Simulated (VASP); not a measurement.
# Ta (Fm-3m) in VASP: single point with LDA

Aim: the single point of Ta with LDA.

Program: VASP 6.6.1. These are calculated values, not measurements. Logs are shortened: lines on timing, memory, paths and dates and some standing lists are left out, and cuts for length are marked.

**1. The cell of the first run**

The structure is cubic, space group Fm-3m (No. 225). The conventional cell has a = 4.134 Å, b = 4.134 Å, c = 4.134 Å, α = 90.00°, β = 90.00°, γ = 90.00°. Ta (site symmetry m-3m) has 12 Ta at 2.92 Å within 3.8 Å.

This isn't the form of Ta at room conditions, which is bcc.

**2. Single point, LDA**

INCAR reads:

```
PREC     = Accurate       # precision mode
ENCUT    = 500            # plane-wave cutoff, eV
EDIFF    = 1E-6           # SCF threshold, eV
ISMEAR   = -1             # smearing method
SIGMA    = 0.05           # smearing width, eV
LREAL    = False          # projectors in reciprocal space
LASPH    = True           # aspherical terms in the spheres
NELM     = 120            # most SCF steps
ALGO     = Normal         # electronic algorithm
ISIF     = 2              # what is computed and relaxed
LWAVE    = False          # write WAVECAR
LCHARG   = False          # write CHGCAR
NBANDS   = 30             # bands
GGA_COMPAT= False
```

KPOINTS reads:

```
Automatic mesh
0
Gamma
  6 6 6
```

POSCAR reads:

```
Ta
1.0
    4.1335068153      0.0000000000      0.0000000000
    0.0000000000      4.1335068153      0.0000000000
    0.0000000000      0.0000000000      4.1335068153
Ta
4
Direct
    0.0000000000      0.0000000000      0.0000000000
    0.0000000000      0.5000000000      0.5000000000
    0.5000000000      0.0000000000      0.5000000000
    0.5000000000      0.5000000000      0.0000000000
```

Potentials or basis: VASP PAW LDA potentials, release 64 (Ta_pv).

Run with:

```console
cat potpaw_LDA.64/Ta_pv/POTCAR > POTCAR
mpirun -np 1 vasp_std > vasp.out
```

OUTCAR:

```text
PREC = Accurate
   ENCUT = 500
   EDIFF = 1E-6
   ISMEAR = -1
   LREAL = False
   LASPH = True
   NELM = 120
   ISIF = 2

 ion  position               nearest neighbor table
   1  0.000  0.000  0.000-   2 2.92   3 2.92   4 2.92   2 2.92   3 2.92   2 2.92   4 2.92   2 2.92
                             3 2.92   4 2.92   3 2.92   4 2.92
   2  0.000  0.500  0.500-   1 2.92   3 2.92   4 2.92   1 2.92   4 2.92   1 2.92   3 2.92   1 2.92
                             3 2.92   4 2.92   4 2.92   3 2.92
   3  0.500  0.000  0.500-   1 2.92   2 2.92   4 2.92   1 2.92   4 2.92   2 2.92   4 2.92   4 2.92
                             1 2.92   2 2.92   1 2.92   2 2.92
   4  0.500  0.500  0.000-   1 2.92   2 2.92   3 2.92   2 2.92   3 2.92   1 2.92   3 2.92   3 2.92
                             1 2.92   2 2.92   2 2.92   1 2.92

  LATTYP: Found a simple cubic cell.
 ALAT       =     4.1335068153

  Lattice vectors:

 A1 = (   4.1335068153,   0.0000000000,   0.0000000000)
 A2 = (   0.0000000000,   4.1335068153,   0.0000000000)
 A3 = (   0.0000000000,   0.0000000000,   4.1335068153)

Analysis of symmetry for initial positions (statically):
=====================================================================
 Subroutine PRICEL returns following result:

  LATTYP: Found a face centered cubic cell.
 ALAT       =     4.1335068153

  Lattice vectors:

 A1 = (   2.0667534076,  -2.0667534076,   0.0000000000)
 A2 = (   2.0667534076,   0.0000000000,   2.0667534076)
 A3 = (   0.0000000000,  -2.0667534076,   2.0667534076)

   4 primitive cells build up your supercell.

 Routine SETGRP: Setting up the symmetry group for a
 simple cubic supercell.

 Subroutine GETGRP returns: Found 48 space group operations
 (whereof 48 operations were pure point group operations)
 out of a pool of 48 trial point group operations.

The static configuration has the point symmetry O_h .

Analysis of symmetry for dynamics (positions and initial velocities):
=====================================================================
 Subroutine PRICEL returns following result:

  LATTYP: Found a face centered cubic cell.
 ALAT       =     4.1335068153

  Lattice vectors:

 A1 = (   2.0667534076,  -2.0667534076,   0.0000000000)
 A2 = (   2.0667534076,   0.0000000000,   2.0667534076)
 A3 = (   0.0000000000,  -2.0667534076,   2.0667534076)

   4 primitive cells build up your supercell.

 Routine SETGRP: Setting up the symmetry group for a
 simple cubic supercell.

 Subroutine GETGRP returns: Found 48 space group operations
 (whereof 48 operations were pure point group operations)
 out of a pool of 48 trial point group operations.

The dynamic configuration has the point symmetry O_h .

 Subroutine INISYM returns: Found 48 space group operations
 (whereof 48 operations are pure point group operations),
 and found     4 'primitive' translations

----------------------------------------------------------------------------------------

                                     Primitive cell

  volume of cell :      17.6561

  direct lattice vectors                    reciprocal lattice vectors
     2.066753408 -2.066753408  0.000000000     0.241925330 -0.241925330 -0.241925330
     2.066753408  0.000000000  2.066753408     0.241925330  0.241925330  0.241925330
     0.000000000 -2.066753408  2.066753408    -0.241925330 -0.241925330  0.241925330

  length of vectors
     2.922830699  2.922830699  2.922830699     0.419026963  0.419026963  0.419026963

  position of ions in fractional coordinates (direct lattice)
     0.000000000  0.000000000  0.000000000

  ion indices of the primitive-cell ions
   primitive index   ion index
                 1           1

----------------------------------------------------------------------------------------

 KPOINTS: Automatic mesh

Automatic generation of k-mesh.
 Grid dimensions read from file:
 generate k-points for:    6    6    6

 Generating k-lattice:

  Cartesian coordinates                     Fractional coordinates (reciprocal lattice)
     0.040320888  0.000000000  0.000000000     0.166666667  0.000000000  0.000000000
     0.000000000  0.040320888  0.000000000     0.000000000  0.166666667  0.000000000
     0.000000000  0.000000000  0.040320888     0.000000000  0.000000000  0.166666667

  Length of vectors
     0.040320888  0.040320888  0.040320888

  Shift w.r.t. Gamma in fractional coordinates (k-lattice)
     0.000000000  0.000000000  0.000000000

 Subroutine IBZKPT returns following result:
 ===========================================

 Found     20 irreducible k-points:

 Following reciprocal coordinates:
            Coordinates               Weight
  0.000000  0.000000  0.000000      1.000000
  0.166667  0.000000  0.000000      6.000000
  0.333333  0.000000  0.000000      6.000000
  0.500000  0.000000  0.000000      3.000000
  0.166667  0.166667  0.000000     12.000000
  0.333333  0.166667  0.000000     24.000000
[... 12 lines left out ...]
  0.500000  0.500000  0.333333      6.000000
  0.500000  0.500000  0.500000      1.000000
   k-points           NKPTS =     20   k-points in BZ     NKDIM =     20   number of bands    NBANDS=     30
   number of dos      NEDOS =    301   number of ions     NIONS =      4
   total plane-waves  NPLWV =  27000
   dimension x,y,z NGX =    30 NGY =   30 NGZ =   30
   dimension x,y,z NGXF=    60 NGYF=   60 NGZF=   60
   ions per type =               4
   NGX,Y,Z   is equivalent  to a cutoff of  12.07, 12.07, 12.07 a.u.
   NGXF,Y,Z  is equivalent  to a cutoff of  24.13, 24.13, 24.13 a.u.
 SYSTEM =  unknown system
   PREC   = accura    normal or accurate (medium, high low for compatibility)
   ISTART =      0    job   : 0-new  1-cont  2-samecut
   ICHARG =      2    charge: 1-file 2-atom 10-const
   ISPIN  =      1    spin polarized calculation?
   LNONCOLLINEAR =      F non collinear calculations
   LSORBIT =      F    spin-orbit coupling
   LASPH  =      T    aspherical Exc in radial PAW
   ENCUT  =  500.0 eV  36.75 Ry    6.06 a.u.   7.54  7.54  7.54*2*pi/ulx,y,z
   NELM   =    120;   NELMIN=  2; NELMDL= -5     # of ELM steps
   EDIFF  = 0.1E-05   stopping-criterion for ELM
   LREAL  =      F    real-space projection
   EDIFFG = 0.1E-04   stopping-criterion for IOM
   NSW    =      0    number of steps for IOM
   IBRION =     -1    ionic relax: 0-MD 1-quasi-New 2-CG
   NFREE  =      0    steps in history (QN), initial steepest desc. (CG)
   ISIF   =      2    stress and relaxation
   ISYM   =      2    0-nonsym 1-usesym 2-fastsym
   POTIM  = 0.5000    time-step for ionic-motion
   TEBEG  =    0.0;   TEEND  =   0.0 temperature during run
   PSTRESS=    0.0 pullay stress
   NELECT =      44.0000    total number of electrons
   NUPDOWN=      -1.0000    fix difference up-down
   EMIN   =  10.00;   EMAX   =-10.00  energy-range for DOS
   EFERMI =   0.00;   METHOD = LEGACY
   ISMEAR =    -1;   SIGMA  =   0.05  broadening in eV -4-tet -1-fermi 0-gaus
   EFERMI_NEDOS =   21; number of points for ismear=-14 and -15
   IALGO  =     38    algorithm
   IMIX   =      4    mixing-type and parameters
     AMIX     =   0.40;   BMIX     =  1.00
     AMIX_MAG =   1.60;   BMIX_MAG =  1.00
  volume/ion in A,a.u.               =      17.66       119.15
  Fermi-wavevector in a.u.,A,eV,Ry     =   1.398214  2.642242 26.599433  1.955003
  Thomas-Fermi vector in A             =   2.521394
   LORBIT       =      0    0 simple, 1 ext, 2 COOP (PROOUT), +10 PAW based schemes
   GGA     = CA    functional components
   LHFCALC =     F    Hartree Fock is set to
   AEXX    =    0.0000 exact exchange contribution
   IVDW    =     0    specifies the selected vdW correction
   LEPSILON=     F    determine dielectric tensor
   LRPA    =     F    only Hartree local field effects (RPA)
 non-spin polarized calculation
  energy-cutoff  :      500.00
  volume of cell :       70.62
 maximum number of plane-waves:      1856
   NGX = 15   NGY = 15   NGZ = 15

 number of electron      44.0000016 magnetization

 Free energy of the ion-electron system (eV)
  ---------------------------------------------------
  ext. energy  EPLUGINS =         0.00000000
  ---------------------------------------------------
  free energy    TOTEN  =       -50.15223539 eV

  energy without entropy =      -50.12204852  energy(sigma->0) =      -50.13714196

 E-fermi :   5.9266     XC(G=0): -12.9004

 val. band max:        5.9043576548   @ k =   0.1667   0.0000   0.0000
 cond. band min:       6.0078521841   @ k =   0.5000   0.1667   0.1667
 fundamental gap:      0.1034945293
 Fermi energy:         5.9265867127

 k-point     1 :       0.0000    0.0000    0.0000
  band No.  band energies     occupation
      1     -28.4591      2.00000
      2     -28.4591      2.00000
      3     -28.4591      2.00000
      4     -27.7277      2.00000
      5     -27.7277      2.00000
      6     -27.7277      2.00000
[... 22 lines left out ...]
     29      12.0809      0.00000
     30      12.0809      0.00000

 k-point     2 :       0.1667    0.0000    0.0000
  band No.  band energies     occupation
      1     -28.4126      2.00000
      2     -28.4126      2.00000
      3     -28.3891      2.00000
      4     -27.7794      2.00000
      5     -27.7794      2.00000
      6     -27.7330      2.00000
[... 22 lines left out ...]
     29      11.0576      0.00000
     30      11.8155      0.00000

 k-point     3 :       0.3333    0.0000    0.0000
  band No.  band energies     occupation
      1     -28.2839      2.00000
      2     -28.2839      2.00000
      3     -28.1916      2.00000
      4     -27.9186      2.00000
      5     -27.9186      2.00000
      6     -27.7434      2.00000
[... 22 lines left out ...]
     29      10.0336      0.00000
     30      10.0350      0.00000

 k-point     4 :       0.5000    0.0000    0.0000
  band No.  band energies     occupation
      1     -28.1038      2.00000
      2     -28.1038      2.00000
      3     -28.1038      2.00000
      4     -28.1038      2.00000
      5     -27.9062      2.00000
      6     -27.9062      2.00000
[... 484 lines left out ...]
     29      11.2028      0.00000
     30      11.2028      0.00000

 k-point    19 :       0.5000    0.5000    0.3333
  band No.  band energies     occupation
      1     -28.4802      2.00000
      2     -28.4802      2.00000
      3     -28.4802      2.00000
      4     -28.4802      2.00000
      5     -27.5064      2.00000
      6     -27.5064      2.00000
[... 22 lines left out ...]
     29      11.4942      0.00000
     30      11.4942      0.00000

 k-point    20 :       0.5000    0.5000    0.5000
  band No.  band energies     occupation
      1     -28.5418      2.00000
      2     -28.5418      2.00000
      3     -28.5418      2.00000
      4     -28.5418      2.00000
      5     -27.4392      2.00000
      6     -27.4392      2.00000
[... 22 lines left out ...]
     29      12.1127      0.00000
     30      12.1127      0.00000

------------------------ aborting loop because EDIFF is reached ----------------------------------------

  FORCE on cell =-STRESS in cart. coord.  units (eV):
  Direction    XX          YY          ZZ          XY          YZ          ZX
  --------------------------------------------------------------------------------------
  -------------------------------------------------------------------------------------
  Total        0.9528833      0.9528833      0.9528833     -0.0000000     -0.0000000      0.0000000
  in kB       21.6169457     21.6169457     21.6169457     -0.0000000     -0.0000000      0.0000000
  external PRESSURE =      21.6169457 kB  Pullay stress =       0.0000000 kB

 VOLUME and BASIS-vectors are now :
 -----------------------------------------------------------------------------
  energy-cutoff  :      500.00
  volume of cell :       70.62
      direct lattice vectors                 reciprocal lattice vectors
     4.133506815  0.000000000  0.000000000     0.241925330  0.000000000  0.000000000
     0.000000000  4.133506815  0.000000000     0.000000000  0.241925330  0.000000000
     0.000000000  0.000000000  4.133506815     0.000000000  0.000000000  0.241925330

 POSITION                                       TOTAL-FORCE (eV/Angst)
 -----------------------------------------------------------------------------------
      0.00000      0.00000      0.00000        -0.000000     -0.000000      0.000000
      0.00000      2.06675      2.06675         0.000000      0.000000      0.000000
      2.06675      0.00000      2.06675         0.000000      0.000000     -0.000000
      2.06675      2.06675      0.00000         0.000000     -0.000000     -0.000000
 -----------------------------------------------------------------------------------
    total drift:                                0.000000      0.000000     -0.000000

  FREE ENERGIE OF THE ION-ELECTRON SYSTEM (eV)
  ---------------------------------------------------
  free  energy   TOTEN  =       -50.1522353941 eV

  energy  without entropy=      -50.1220485228  energy(sigma->0) =      -50.13714196
```

Wall time 20 s (1 thread of Intel Xeon (Emerald Rapids), shared host); peak memory 0.16 GiB.

What came out:

```
Free energy            : -50.1522 eV
Pressure               : 2.2 GPa
Band gap on the k mesh : zero (bands 22 and 23 overlap by 1.86 eV)
```

Levels at points of the mesh, in eV from the Fermi level:
```csv
k point,band 18,band 19,band 20,band 21,band 22,band 23,band 24,band 25
"(0.00, 0.00, 0.00)",-3.65,-3.65,0.39,0.39,0.39,3.44,3.44,3.44
"(0.50, 0.00, 0.00)",-2.03,-1.18,-1.18,-1.18,-1.18,0.70,0.70,2.07
"(0.50, 0.50, 0.00)",-1.24,-1.24,-1.24,-1.05,-1.05,-1.05,-1.05,1.78
"(0.50, 0.50, 0.50)",0.13,0.13,0.13,0.13,0.13,0.13,0.13,1.09
```

Caveat: spin-orbit coupling is left out, which moves the levels of the heavy elements.

The gap in the log of VASP goes by the Fermi energy; the results here count the filled bands.